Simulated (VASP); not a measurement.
Here is a VASP 6.6.1 calculation.

The input INCAR:

```
SYSTEM = Si2MoN4
  PREC = Accurate
  ENCUT = 520
  EDIFF = 1E-6
  ISMEAR = 0
  SIGMA = 0.04
  LREAL = .FALSE.
  LASPH = .TRUE.
  NELM = 120
  ALGO = Normal
  ISIF = 2
  LWAVE = .FALSE.
  LCHARG = .FALSE.
  LDIPOL = .TRUE.
  IDIPOL = 3
  DIPOL = 0.5 0.5 0.620
  GGA = RE
  IVDW = 12
  NBANDS = 30
  GGA_COMPAT = .FALSE.
  NELMDL = -8
```

KPOINTS

```
regular mesh
0
G
  12 12 1
  0 0 0
```

The input POSCAR:

```
Si2MoN4
1.0
    2.9461659275      0.0000000000      0.0000000000
   -1.4730829637      2.5514545370      0.0000000000
    0.0000000000      0.0000000000     29.6000000000
N Si Mo
4 2 1
Direct
    0.0000000000      0.0000000000      0.5034184274
    0.6666666667      0.3333333333      0.5783778070
    0.6666666667      0.3333333333      0.6611459399
    0.0000000000      0.0000000000      0.7366427918
    0.6666666667      0.3333333333      0.5194548978
    0.6666666667      0.3333333333      0.7199516631
    0.3333333333      0.6666666667      0.6197213682
```

Potentials or basis: VASP PAW PBE potentials, release 64 (N, Si, Mo_sv).

Command:

```sh
$ cat potpaw_PBE.64/N/POTCAR potpaw_PBE.64/Si/POTCAR potpaw_PBE.64/Mo_sv/POTCAR > POTCAR
$ mpirun -np 1 vasp_std > vasp.out
```

(1) Estimate the largest force.

(2) What does it give for the dispersion energy per atom?

Results:

(1) 0.347 eV/Å.

(2) -0.519 eV.

Caveat: the PAW data sets were made with another functional, which shifts forces and pressure a little.

Cost: the revPBE+D3(BJ) single point behind this (7 atoms in its input) needed 3.6 min of wall time on one MPI rank of Intel Xeon (Emerald Rapids). The host was shared with other jobs.
